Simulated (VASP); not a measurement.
# InP (F-43m) in VASP: settings compared

Aim: see how the results for InP move with the level of theory and the settings. Levels: r2SCAN, PBE. Tasks: single point.

Program: VASP 6.6.1. These are calculated values, not measurements. Logs are shortened: lines on timing, memory, paths and dates and some standing lists are left out, and cuts for length are marked.

## 1. The cell of the first run

Symmetry: F-43m, No. 216, cubic system. The conventional cell has a = 5.908 Å, b = 5.908 Å, c = 5.908 Å, α = 90.00°, β = 90.00°, γ = 90.00°. In (site symmetry -43m) has 4 P at 2.56 Å within 3.4 Å. P (site symmetry -43m) has 4 In at 2.56 Å within 3.4 Å.

## 2. Single point, r2SCAN

POSCAR reads:

```
InP
1.0
    0.0000000000      2.9537876348      2.9537876348
    2.9537876348      0.0000000000      2.9537876348
    2.9537876348      2.9537876348      0.0000000000
In P
1 1
Direct
    0.0000000000      0.0000000000      0.0000000000
    0.2500000000      0.2500000000      0.2500000000
```

INCAR.step1 reads:

```
SYSTEM = InP
PREC     = Accurate       ! precision mode
ENCUT    = 550            ! plane-wave cutoff, eV
ISMEAR   = 0              ! smearing method
SIGMA    = 0.01           ! smearing width, eV
LREAL    = .FALSE.        ! projectors in reciprocal space
LASPH    = .TRUE.         ! aspherical terms in the spheres
NELM     = 120            ! most SCF steps
NBANDS   = 16             ! bands
GGA      = PE             ! functional
ALGO     = Normal         ! electronic algorithm
EDIFF    = 1E-5           ! SCF threshold, eV
LWAVE    = .TRUE.         ! write WAVECAR
LCHARG   = .FALSE.        ! write CHGCAR
GGA_COMPAT= .FALSE.
```

INCAR.step2 reads:

```
SYSTEM = InP
PREC     = Accurate       ! precision mode
ENCUT    = 550            ! plane-wave cutoff, eV
EDIFF    = 1E-6           ! SCF threshold, eV
ISMEAR   = 0              ! smearing method
SIGMA    = 0.01           ! smearing width, eV
LREAL    = .FALSE.        ! projectors in reciprocal space
LASPH    = .TRUE.         ! aspherical terms in the spheres
NELM     = 120            ! most SCF steps
ALGO     = Normal         ! electronic algorithm
ISIF     = 2              ! what is computed and relaxed
LWAVE    = .FALSE.        ! write WAVECAR
LCHARG   = .TRUE.         ! write CHGCAR
METAGGA  = R2SCAN         ! meta-GGA
LMIXTAU  = .TRUE.       
LELF     = .TRUE.         ! ELF
LVHAR    = .TRUE.       
NBANDS   = 16             ! bands
ISTART   = 1            
GGA_COMPAT= .FALSE.
```

KPOINTS reads:

```
Automatic mesh
0
G
  4 4 4
  0 0 0
```

Potentials or basis: VASP PAW PBE potentials, release 64 (In_d, P).

Launch:

```bash
$ cat potpaw_PBE.64/In_d/POTCAR potpaw_PBE.64/P/POTCAR > POTCAR
$ cp INCAR.step1 INCAR
$ mpirun -np 1 vasp_std > vasp.out
$ cp INCAR.step2 INCAR
$ mpirun -np 1 vasp_std > vasp.out
```

OUTCAR:

```text
SYSTEM = InP
   PREC = Accurate
   ENCUT = 550
   EDIFF = 1E-6
   ISMEAR = 0
   LREAL = .FALSE.
   LASPH = .TRUE.
   NELM = 120
   ISIF = 2
   METAGGA = R2SCAN
   ISTART = 1

 ion  position               nearest neighbor table
   1  0.000  0.000  0.000-   2 2.56   2 2.56   2 2.56   2 2.56
   2  0.250  0.250  0.250-   1 2.56   1 2.56   1 2.56   1 2.56

  LATTYP: Found a face centered cubic cell.
 ALAT       =     5.9075752696

  Lattice vectors:

 A1 = (   0.0000000000,   2.9537876348,   2.9537876348)
 A2 = (   2.9537876348,   0.0000000000,   2.9537876348)
 A3 = (   2.9537876348,   2.9537876348,   0.0000000000)

Analysis of symmetry for initial positions (statically):
=====================================================================
 Subroutine PRICEL returns:
 Original cell was already a primitive cell.

 Routine SETGRP: Setting up the symmetry group for a
 face centered cubic supercell.

 Subroutine GETGRP returns: Found 24 space group operations
 (whereof 24 operations were pure point group operations)
 out of a pool of 48 trial point group operations.

The static configuration has the point symmetry T_d .

Analysis of symmetry for dynamics (positions and initial velocities):
=====================================================================
 Subroutine PRICEL returns:
 Original cell was already a primitive cell.

 Routine SETGRP: Setting up the symmetry group for a
 face centered cubic supercell.

 Subroutine GETGRP returns: Found 24 space group operations
 (whereof 24 operations were pure point group operations)
 out of a pool of 48 trial point group operations.

The dynamic configuration has the point symmetry T_d .

 Subroutine INISYM returns: Found 24 space group operations
 (whereof 24 operations are pure point group operations),
 and found     1 'primitive' translations

----------------------------------------------------------------------------------------

                                     Primitive cell

  volume of cell :      51.5428

  direct lattice vectors                    reciprocal lattice vectors
     0.000000000  2.953787635  2.953787635    -0.169274187  0.169274187  0.169274187
     2.953787635  0.000000000  2.953787635     0.169274187 -0.169274187  0.169274187
     2.953787635  2.953787635  0.000000000     0.169274187  0.169274187 -0.169274187

  length of vectors
     4.177286534  4.177286534  4.177286534     0.293191492  0.293191492  0.293191492

  position of ions in fractional coordinates (direct lattice)
     0.000000000  0.000000000  0.000000000
     0.250000000  0.250000000  0.250000000

  ion indices of the primitive-cell ions
   primitive index   ion index
                 1           1
                 2           2

----------------------------------------------------------------------------------------

 KPOINTS: Automatic mesh

Automatic generation of k-mesh.
 Grid dimensions read from file:
 generate k-points for:    4    4    4

 Generating k-lattice:

  Cartesian coordinates                     Fractional coordinates (reciprocal lattice)
    -0.042318547  0.042318547  0.042318547     0.250000000  0.000000000  0.000000000
     0.042318547 -0.042318547  0.042318547     0.000000000  0.250000000  0.000000000
     0.042318547  0.042318547 -0.042318547     0.000000000  0.000000000  0.250000000

  Length of vectors
     0.073297873  0.073297873  0.073297873

  Shift w.r.t. Gamma in fractional coordinates (k-lattice)
     0.000000000  0.000000000  0.000000000

 Subroutine IBZKPT returns following result:
 ===========================================

 Found      8 irreducible k-points:

 Following reciprocal coordinates:
            Coordinates               Weight
  0.000000  0.000000  0.000000      1.000000
  0.250000  0.000000  0.000000      8.000000
  0.500000  0.000000  0.000000      4.000000
  0.250000  0.250000  0.000000      6.000000
  0.500000  0.250000  0.000000     24.000000
 -0.250000  0.250000  0.000000     12.000000
  0.500000  0.500000  0.000000      3.000000
 -0.250000  0.500000  0.250000      6.000000
   k-points           NKPTS =      8   k-points in BZ     NKDIM =      8   number of bands    NBANDS=     16
   number of dos      NEDOS =    301   number of ions     NIONS =      2
   total plane-waves  NPLWV =  32768
   dimension x,y,z NGX =    32 NGY =   32 NGZ =   32
   dimension x,y,z NGXF=    64 NGYF=   64 NGZF=   64
   ions per type =               1   1
   NGX,Y,Z   is equivalent  to a cutoff of  12.74, 12.74, 12.74 a.u.
   NGXF,Y,Z  is equivalent  to a cutoff of  25.47, 25.47, 25.47 a.u.
 SYSTEM =  InP
   PREC   = accura    normal or accurate (medium, high low for compatibility)
   ISTART =      1    job   : 0-new  1-cont  2-samecut
   ICHARG =      0    charge: 1-file 2-atom 10-const
   ISPIN  =      1    spin polarized calculation?
   LNONCOLLINEAR =      F non collinear calculations
   LSORBIT =      F    spin-orbit coupling
   LASPH  =      T    aspherical Exc in radial PAW
[... 31 lines left out ...]
   LEPSILON=     F    determine dielectric tensor
   LRPA    =     F    only Hartree local field effects (RPA)
 non-spin polarized calculation
 Gauss-broadening in eV      SIGMA  =   0.01
  energy-cutoff  :      550.00
  volume of cell :       51.54
 maximum number of plane-waves:      1540
   NGX = 15   NGY = 15   NGZ = 15

 number of electron      18.0000009 magnetization

 Free energy of the ion-electron system (eV)
  ---------------------------------------------------
  ext. energy  EPLUGINS =         0.00000000
  ---------------------------------------------------
  free energy    TOTEN  =       -32.19984888 eV

  energy without entropy =      -32.19984888  energy(sigma->0) =      -32.19984888

 E-fermi :   4.9049     XC(G=0):  -9.7571

 val. band max:        4.7919888544   @ k =   0.0000   0.0000   0.0000
 cond. band min:       5.8112927551   @ k =   0.0000   0.0000   0.0000
 fundamental gap:      1.0193039007
 Fermi energy:         4.9049431643

 k-point     1 :       0.0000    0.0000    0.0000
  band No.  band energies     occupation
      1      -9.8633      2.00000
      2      -9.8633      2.00000
      3      -9.8633      2.00000
      4      -9.6982      2.00000
      5      -9.6982      2.00000
      6      -7.0443      2.00000
[... 8 lines left out ...]
     15      14.6542      0.00000
     16      14.6542      0.00000

 k-point     2 :       0.2500    0.0000    0.0000
  band No.  band energies     occupation
      1      -9.9261      2.00000
      2      -9.8398      2.00000
      3      -9.8398      2.00000
      4      -9.6957      2.00000
      5      -9.6957      2.00000
      6      -6.3588      2.00000
[... 8 lines left out ...]
     15      13.7901      0.00000
     16      14.3403      0.00000

 k-point     3 :       0.5000    0.0000    0.0000
  band No.  band energies     occupation
      1      -9.9831      2.00000
      2      -9.8229      2.00000
      3      -9.8229      2.00000
      4      -9.6860      2.00000
      5      -9.6860      2.00000
      6      -5.3155      2.00000
[... 8 lines left out ...]
     15      15.9481      0.00000
     16      15.9481      0.00000

 k-point     4 :       0.2500    0.2500    0.0000
  band No.  band energies     occupation
      1      -9.9665      2.00000
      2      -9.8126      2.00000
      3      -9.8126      2.00000
      4      -9.7201      2.00000
      5      -9.6809      2.00000
      6      -6.1327      2.00000
[... 8 lines left out ...]
     15      15.2327      0.00000
     16      17.3399      0.00000

 k-point     5 :       0.5000    0.2500    0.0000
  band No.  band energies     occupation
      1     -10.0080      2.00000
      2      -9.7997      2.00000
      3      -9.7888      2.00000
      4      -9.7175      2.00000
      5      -9.6776      2.00000
      6      -5.0521      2.00000
[... 8 lines left out ...]
     15      16.0771      0.00000
     16      17.3271      0.00000

 k-point     6 :      -0.2500    0.2500    0.0000
  band No.  band energies     occupation
      1      -9.9793      2.00000
      2      -9.8153      2.00000
      3      -9.8102      2.00000
      4      -9.6988      2.00000
      5      -9.6934      2.00000
      6      -5.4383      2.00000
[... 8 lines left out ...]
     15      15.6720      0.00000
     16      17.1901      0.00000

 k-point     7 :       0.5000    0.5000    0.0000
  band No.  band energies     occupation
      1     -10.0503      2.00000
      2      -9.7595      2.00000
      3      -9.7595      2.00000
      4      -9.7464      2.00000
      5      -9.6636      2.00000
      6      -4.6609      2.00000
[... 8 lines left out ...]
     15      16.0900      0.00000
     16      17.1288      0.00000

 k-point     8 :      -0.2500    0.5000    0.2500
  band No.  band energies     occupation
      1     -10.0186      2.00000
      2      -9.8016      2.00000
      3      -9.7656      2.00000
      4      -9.7191      2.00000
      5      -9.6829      2.00000
      6      -4.5871      2.00000
[... 8 lines left out ...]
     15      16.6048      0.00000
     16      17.3947      0.00000

------------------------ aborting loop because EDIFF is reached ----------------------------------------

  FORCE on cell =-STRESS in cart. coord.  units (eV):
  Direction    XX          YY          ZZ          XY          YZ          ZX
  --------------------------------------------------------------------------------------
  -------------------------------------------------------------------------------------
  Total        0.0163943      0.0163943      0.0163943     -0.0000000      0.0000000      0.0000000
  in kB        0.5096079      0.5096079      0.5096079     -0.0000000      0.0000000      0.0000000
  external PRESSURE =       0.5096079 kB  Pullay stress =       0.0000000 kB

 VOLUME and BASIS-vectors are now :
 -----------------------------------------------------------------------------
  energy-cutoff  :      550.00
  volume of cell :       51.54
      direct lattice vectors                 reciprocal lattice vectors
     0.000000000  2.953787635  2.953787635    -0.169274187  0.169274187  0.169274187
     2.953787635  0.000000000  2.953787635     0.169274187 -0.169274187  0.169274187
     2.953787635  2.953787635  0.000000000     0.169274187  0.169274187 -0.169274187

 POSITION                                       TOTAL-FORCE (eV/Angst)
 -----------------------------------------------------------------------------------
      0.00000      0.00000      0.00000        -0.000000     -0.000000     -0.000000
      1.47689      1.47689      1.47689         0.000000      0.000000      0.000000
 -----------------------------------------------------------------------------------
    total drift:                               -0.000000     -0.000000     -0.000000

  FREE ENERGIE OF THE ION-ELECTRON SYSTEM (eV)
  ---------------------------------------------------
  free  energy   TOTEN  =       -32.1998488822 eV

  energy  without entropy=      -32.1998488822  energy(sigma->0) =      -32.19984888
```

Wall time 22 s (1 thread of Intel Xeon Platinum 8375C at 2.90GHz (Ice Lake), shared host); peak memory 0.18 GiB.

What came out:

| Quantity | Value |
| --- | --- |
| Free energy | -32.1998 eV |
| Pressure | 0.1 GPa |
| Band gap on the k mesh | 1.02 eV, direct |

Levels at points of the mesh, in eV from the valence-band top:
```csv
k point,band 6,band 7,band 8,band 9,band 10,band 11,band 12,band 13
"(0.00, 0.00, 0.00)",-11.84,0.00,0.00,0.00,1.02,4.42,4.42,4.42
"(0.50, 0.00, 0.00)",-10.11,-5.77,-0.98,-0.98,1.78,5.13,5.13,7.47
"(0.50, 0.50, 0.00)",-9.45,-5.79,-2.34,-2.34,2.01,2.53,9.72,10.13
```

Caveat: the k points lie up to 0.46 Å⁻¹ apart; the PAW data sets were made with another functional, which shifts forces and pressure a little; spin-orbit coupling is left out, which moves the levels of the heavy elements. r2SCAN opens gaps a little over a GGA but as a rule still falls short of measured ones.

## 3. Single point, PBE

INCAR reads:

```
PREC     = Accurate       # precision mode
ENCUT    = 500            # plane-wave cutoff, eV
EDIFF    = 1E-6           # SCF threshold, eV
ISMEAR   = 0              # smearing method
SIGMA    = 0.01           # smearing width, eV
LREAL    = F              # projectors in reciprocal space
LASPH    = T              # aspherical terms in the spheres
NELM     = 120            # most SCF steps
ALGO     = Normal         # electronic algorithm
ISIF     = 2              # what is computed and relaxed
LWAVE    = F              # write WAVECAR
LCHARG   = T              # write CHGCAR
GGA      = PE             # functional
LELF     = T              # ELF
LVHAR    = T            
NBANDS   = 16             # bands
GGA_COMPAT= F
```

KPOINTS reads:

```
regular mesh
0
Gamma
  6 6 6
```

POSCAR is that of step 2.

Potentials or basis: VASP PAW PBE potentials, release 64 (In_d, P).

Launch:

```bash
$ cat potpaw_PBE.64/In_d/POTCAR potpaw_PBE.64/P/POTCAR > POTCAR
$ mpirun -np 1 vasp_std > vasp.out
```

Run time: 12 s. Hardware: 1 thread of Intel Xeon Platinum 8375C at 2.90GHz (Ice Lake), shared host; peak memory 0.17 GiB.

The run converged. Its results:

```
Free energy            : -8.3887 eV
Pressure               : 1.6 GPa
Band gap on the k mesh : 0.58 eV, direct
```

Levels at points of the mesh, in eV from the valence-band top:
```tsv
k point	band 7	band 8	band 9	band 10	band 11	band 12
(0.00, 0.00, 0.00)	0.00	0.00	0.00	0.58	4.09	4.09
(0.50, 0.00, 0.00)	-5.61	-0.94	-0.94	1.44	4.80	4.80
(0.50, 0.50, 0.00)	-5.65	-2.24	-2.24	1.80	2.27	9.07
```

Caveat: spin-orbit coupling is left out, which moves the levels of the heavy elements. Expect the measured gap to be larger: semilocal functionals such as PBE lack the derivative discontinuity.

## 4. Single point, PBE

INCAR reads:

```
SYSTEM = InP
PREC = Accurate ; ENCUT = 500
EDIFF = 1E-6 ; ISMEAR = 0
SIGMA = 0.01 ; LREAL = .FALSE.
LASPH = .TRUE. ; NELM = 120
ALGO = Normal ; ISIF = 2
LWAVE = .FALSE. ; LCHARG = .FALSE.
GGA = PE ; NBANDS = 16
GGA_COMPAT = .FALSE.
```

KPOINTS reads:

```
regular mesh
0
G
  6 6 6
  0 0 0
```

POSCAR is that of step 3.

Launch:

```bash
$ cat potpaw_PBE.64/In_d/POTCAR potpaw_PBE.64/P/POTCAR > POTCAR
$ mpirun -np 1 vasp_std > vasp.out
```

Run time: 11 s. Hardware: 1 thread of Intel Xeon Platinum 8375C at 2.90GHz (Ice Lake), shared host; peak memory 0.16 GiB.

The run converged. Its results:

| Quantity | Value |
| --- | --- |
| Free energy | -8.3887 eV |
| Pressure | 1.6 GPa |
| Band gap on the k mesh | 0.58 eV, direct |

Levels at points of the mesh, in eV from the valence-band top:
```csv
k point,band 7,band 8,band 9,band 10,band 11,band 12
"(0.00, 0.00, 0.00)",0.00,0.00,0.00,0.58,4.09,4.09
"(0.50, 0.00, 0.00)",-5.61,-0.94,-0.94,1.44,4.80,4.80
"(0.50, 0.50, 0.00)",-5.65,-2.24,-2.24,1.80,2.27,9.07
```

Caveat: spin-orbit coupling is left out, which moves the levels of the heavy elements.

## 5. Single point, r2SCAN

POSCAR is that of step 4.

INCAR.step1 reads:

```
ALGO     = Normal         # electronic algorithm
EDIFF    = 1E-5           # SCF threshold, eV
ENCUT    = 550            # plane-wave cutoff, eV
GGA      = PE             # functional
GGA_COMPAT= False        
ISMEAR   = 0              # smearing method
LASPH    = True           # aspherical terms in the spheres
LCHARG   = False          # write CHGCAR
LREAL    = False          # projectors in reciprocal space
LWAVE    = True           # write WAVECAR
NBANDS   = 16             # bands
NELM     = 120            # most SCF steps
PREC     = Accurate       # precision mode
SIGMA    = 0.01           # smearing width, eV
```

INCAR.step2 reads:

```
ALGO     = Normal         # electronic algorithm
EDIFF    = 1E-6           # SCF threshold, eV
ENCUT    = 550            # plane-wave cutoff, eV
GGA_COMPAT= False        
ISIF     = 2              # what is computed and relaxed
ISMEAR   = 0              # smearing method
ISTART   = 1            
LASPH    = True           # aspherical terms in the spheres
LCHARG   = True           # write CHGCAR
LELF     = True           # ELF
LMIXTAU  = True         
LREAL    = False          # projectors in reciprocal space
LVHAR    = True         
LWAVE    = False          # write WAVECAR
METAGGA  = R2SCAN         # meta-GGA
NBANDS   = 16             # bands
NELM     = 120            # most SCF steps
PREC     = Accurate       # precision mode
SIGMA    = 0.01           # smearing width, eV
```

KPOINTS reads:

```
k-points
0
Gamma
  6 6 6
```

Launch:

```bash
$ cat potpaw_PBE.64/In_d/POTCAR potpaw_PBE.64/P/POTCAR > POTCAR
$ cp INCAR.step1 INCAR
$ mpirun -np 1 vasp_std > vasp.out
$ cp INCAR.step2 INCAR
$ mpirun -np 1 vasp_std > vasp.out
```

Wall time 32 s (1 thread of Intel Xeon Platinum 8375C at 2.90GHz (Ice Lake), shared host); peak memory 0.18 GiB.

Results (log left out):

- Free energy: -32.2887 eV
- Pressure: -0.1 GPa
- Band gap on the k mesh: 1.03 eV, direct

Levels at points of the mesh, in eV from the valence-band top:
| k point | band 6 | band 7 | band 8 | band 9 | band 10 | band 11 | band 12 | band 13 |
| --- | --- | --- | --- | --- | --- | --- | --- | --- |
| (0.00, 0.00, 0.00) | -11.84 | 0.00 | 0.00 | 0.00 | 1.03 | 4.44 | 4.44 | 4.44 |
| (0.50, 0.00, 0.00) | -10.11 | -5.75 | -0.97 | -0.97 | 1.80 | 5.15 | 5.15 | 7.49 |
| (0.50, 0.50, 0.00) | -9.46 | -5.77 | -2.33 | -2.33 | 2.04 | 2.54 | 9.72 | 10.15 |

Caveat: the PAW data sets were made with another functional, which shifts forces and pressure a little; spin-orbit coupling is left out, which moves the levels of the heavy elements. r2SCAN opens gaps a little over a GGA but as a rule still falls short of measured ones.

## 6. Summary

| level | k mesh | cutoff (eV) | gap on the mesh (eV) | pressure (GPa) |
| --- | --- | --- | --- | --- |
| r2SCAN | 4 × 4 × 4 | 550 | 1.02 | 0.1 |
| PBE | 6 × 6 × 6 | 500 | 0.58 | 1.6 |
| r2SCAN | 6 × 6 × 6 | 550 | 1.03 | -0.1 |

Alike in all rows: task single point; potentials or basis VASP PAW PBE potentials, release 64 (In_d, P); no spin polarisation; cell as given; smearing gaussian 0.01 eV.

Caveats: some runs use coarse meshes; spin-orbit coupling is left out, which moves the levels of the heavy elements; the PAW data sets were made with another functional, which shifts forces and pressure a little (some runs).

Total energies depend on the potentials used, so only differences within one code and one set of settings carry meaning.
